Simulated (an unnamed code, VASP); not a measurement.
# MgCdTe3: VASP beside the unnamed code

```xyz
5
Lattice="3.9611 2.2870 3.2432 -3.9611 2.2870 3.2432 0.0000 -4.5739 3.2432" Properties=species:S:1:pos:R:3 pbc="T T T"
Mg    0.0000    0.0000    4.8648
Cd    0.0000    0.0000    0.0000
Te   -1.3728   -2.3778    4.8648
Te    2.7456    0.0000    4.8648
Te   -1.3728    2.3778    4.8648
```

Change from the starting cell: species swapped into the Ag3SI type (R32, No. 155).

Alike in both runs: functional PBE; k mesh 3 × 3 × 3; occupations gaussian, width 0.1 eV; no spin polarisation.

The unnamed code relaxed the structure, and its values are those at the end. VASP's run is a single point on that final structure, the one shown.

|  | VASP | unnamed code |
| --- | --- | --- |
| version | VASP 6.6.1 | unnamed code |
| potentials or method | VASP PAW PBE potentials, release 64 (Mg, Cd, Te) | scalar-relativistic, plane waves, PAW |
| plane-wave cutoff (eV) | 520 | 420 |
| valence electrons in the cell | 32 | 78 |

The unnamed code gave:

```
gap on the k mesh at the Fermi level (eV) : 0.17
least direct gap on the mesh (eV)         : 1.26
pressure (GPa)                            : 0.0
rms of the force components (eV/Å)        : 0.002
```

Estimate VASP's values.

gap on the k mesh at the Fermi level (eV): 0.17; least direct gap on the mesh (eV): 1.26; pressure (GPa): 0.1; rms of the force components (eV/Å): 0.004.

With one functional, cell and mesh, what is left measures potentials, basis and numerics. VASP's potentials hold 32 valence electrons a cell and the unnamed code's 78, so a difference there can come from the potentials and not from the codes.

Spin-orbit coupling is off throughout.

How long it took:

|  | VASP | unnamed code |
| --- | --- | --- |
| wall time | not given | 62 s |
| run on | 1 core | 1 thread |
| processor | Intel Xeon 6975P-C (Granite Rapids) | Intel Xeon at 2.5 GHz (Skylake/Cascade Lake) |
| launch command | `mpirun -np 1 vasp_std > vasp.out` | `dft run input.yaml --threads 1 --pin off --max-ram 2560MiB --backend cpu --events-out ev --progress --plain --runs-dir out` |

Each run was timed once on a host shared with other jobs, which can slow it. The unnamed code's time covers its whole relaxation, of 7 steps. The unnamed code was a development build. These times show the scale of the cost.
